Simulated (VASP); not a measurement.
Set up this calculation in VASP 6.6.1, as the native input.

* Task: single point
* Functional: PBE-based screened hybrid with 35 % exact exchange
* Potentials or basis: VASP PAW PBE potentials, release 64 (B, P)
* Cutoff: 420 eV
* k mesh: 4 × 4 × 4
* Occupations: gaussian, width 0.01 eV
* Spin: no spin polarisation
* Dipole correction: no
* Grid for exact exchange (PRECFOCK): Normal
* Share of exact exchange: 0.35
* Further INCAR settings: ALGO = Normal; EDIFF = 1e-06; NBANDS = 11
* Screening parameter: 0.5 1/Å

BP:

```
B P
1.0
     0.00000    2.26832    2.26832
     2.26832    0.00000    2.26832
     2.26832    2.26832    0.00000
B P
1 1
Direct
  0.00000 0.00000 0.00000
  0.25000 0.25000 0.25000
```

These files were run (other wordings do the same):

POSCAR

```
BP
1.0
    0.0000000000      2.2683155501      2.2683155501
    2.2683155501      0.0000000000      2.2683155501
    2.2683155501      2.2683155501      0.0000000000
B P
1 1
Direct
    0.0000000000      0.0000000000      0.0000000000
    0.2500000000      0.2500000000      0.2500000000
```

INCAR.step1

```
SYSTEM = BP
  PREC = Accurate
  ENCUT = 420
  EDIFF = 1E-5
  ISMEAR = 0
  SIGMA = 0.01
  LREAL = .False.
  LASPH = .True.
  NELM = 120
  ALGO = Normal
  ISIF = 2
  LWAVE = .True.
  LCHARG = .False.
  GGA = PE
  NBANDS = 11
  GGA_COMPAT = .False.
```

INCAR.step2

```
SYSTEM = BP
  PREC = Accurate
  ENCUT = 420
  EDIFF = 1E-6
  ISMEAR = 0
  SIGMA = 0.01
  LREAL = .False.
  LASPH = .True.
  NELM = 120
  ALGO = Normal
  ISIF = 2
  LWAVE = .False.
  LCHARG = .False.
  GGA = PE
  LHFCALC = .True.
  AEXX = 0.35
  HFSCREEN = 0.5
  PRECFOCK = Normal
  ISTART = 1
  NBANDS = 11
  GGA_COMPAT = .False.
```

KPOINTS

```
regular mesh
0
Gamma
  4 4 4
  0 0 0
```

Potentials or basis: VASP PAW PBE potentials, release 64 (B, P).

Launch:

```bash
$ cat potpaw_PBE.64/B/POTCAR potpaw_PBE.64/P/POTCAR > POTCAR
$ cp INCAR.step1 INCAR
$ mpirun -np 1 vasp_std > vasp.out
$ cp INCAR.step2 INCAR
$ mpirun -np 1 vasp_std > vasp.out
```

It gave:

```json
{
 "Pressure": "-0.7 GPa",
 "Band gap on the k mesh": "1.76 eV (least direct gap 4.08 eV)"
}
```

Caveat: the k points lie up to 0.60 Å⁻¹ apart; the PAW data sets were made with another functional, which shifts forces and pressure a little.

Wall time 40 s on 1 thread of Intel Xeon 8481C (shared host), peak memory 0.23 GiB.
